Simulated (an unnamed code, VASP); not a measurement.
# Two plane-wave programs on Nb

```xyz
3
Lattice="4.8373 0.0000 0.0000 -2.4186 4.1892 0.0000 0.0000 0.0000 2.6625" Properties=species:S:1:pos:R:3 pbc="T T T"
Nb    2.4186    4.1892    0.0000
Nb    0.0000    2.7928    1.3313
Nb    2.4186    1.3964    1.3313
```

Alike in both runs: task single point; functional revPBE; k mesh 9 × 9 × 13; occupations fermi-dirac, width 0.1 eV; no spin polarisation.

```csv
,VASP,unnamed code
version,VASP 6.6.1,unnamed code
potentials or method,"VASP PAW PBE potentials, release 64 (Nb_sv)","plane waves (420 eV) with PAW, scalar-relativistic"
plane-wave cutoff (eV),520,420
valence electrons in the cell,39,39
```

```tsv
	VASP	unnamed code	unnamed code less VASP
pressure (GPa)	6.7	7.0	+0.33
traceless stress, the component that is largest in VASP (GPa)	-0.15	-0.22	-0.065
```

VASP's potentials were made for PBE, not for revPBE.

Time and hardware:

|  | VASP | unnamed code |
| --- | --- | --- |
| wall time | not given | 2.4 s |
| run on | 1 core | 2 threads |
| processor | Intel Xeon 6975P-C (Granite Rapids) | Arm Neoverse V1 |
| launch command | `mpirun -np 1 vasp_std > vasp.out` | `dft run input.yaml --threads 2 --pin off --max-ram 5120MiB --backend cpu --events-out ev --progress --plain --runs-dir out` |

Each time is that of a single run on a host shared with other jobs, which can slow it. A run may also have computed things that aren't shown. The unnamed code was a development build. These times show the scale of the cost.
